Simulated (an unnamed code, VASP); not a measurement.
Two plane-wave programs on Si2W

```
CELL_PARAMETERS angstrom
4.69049 0.00000 0.00000
-2.34524 4.06208 0.00000
0.00000 0.00000 6.93347
ATOMIC_POSITIONS crystal
Si 0.83618 0.67236 0.50000
Si 0.16382 0.83618 0.83333
Si 0.67236 0.83618 0.16667
Si 0.16382 0.32764 0.50000
Si 0.83618 0.16382 0.83333
Si 0.32764 0.16382 0.16667
W 0.00000 0.50000 0.16667
W 0.50000 0.50000 0.83333
W 0.50000 0.00000 0.50000
```

Change from the starting cell: strain +0.025 along x and y, +0.050 along z, atoms carried along.

Alike in both runs: task single point; functional PBEsol; k mesh 12 × 12 × 6; occupations gaussian, width 0.15 eV; no spin polarisation.

```csv
,VASP,unnamed code
version,VASP 6.6.1,unnamed code
potentials or method,"VASP PAW PBE potentials, release 64 (Si, W_sv)","scalar-relativistic, plane waves, PAW"
plane-wave cutoff (eV),520,420
valence electrons in the cell,66,66
```

```csv
,VASP,unnamed code,unnamed code less VASP
pressure (GPa),-18.5,-18.7,-0.21
"traceless stress, the component that is largest in VASP (GPa)",-3.60,-3.62,-0.019
rms of the force components (eV/Å),0.032,0.032,+0.0005
```

VASP's potentials were made for PBE, not for PBEsol. Atom by atom the forces differ by 0.000 eV/Å (rms over components).

Spin-orbit coupling is off throughout.

How long it took:

|  | VASP | unnamed code |
| --- | --- | --- |
| wall time | not given | 4.8 s |
| run on | 1 core | 2 threads |
| processor | AMD EPYC 7R13 (Zen 3) | AMD EPYC 9R45 (Zen 5) |
| launch command | `mpirun -np 1 vasp_std > vasp.out` | `dft run input.yaml --threads 2 --pin off --max-ram 5120MiB --backend cpu --events-out ev --progress --plain --runs-dir out` |

Each run was timed once on a host shared with other jobs, which can slow it. A time includes anything else that the run computed. The unnamed code was a development build.
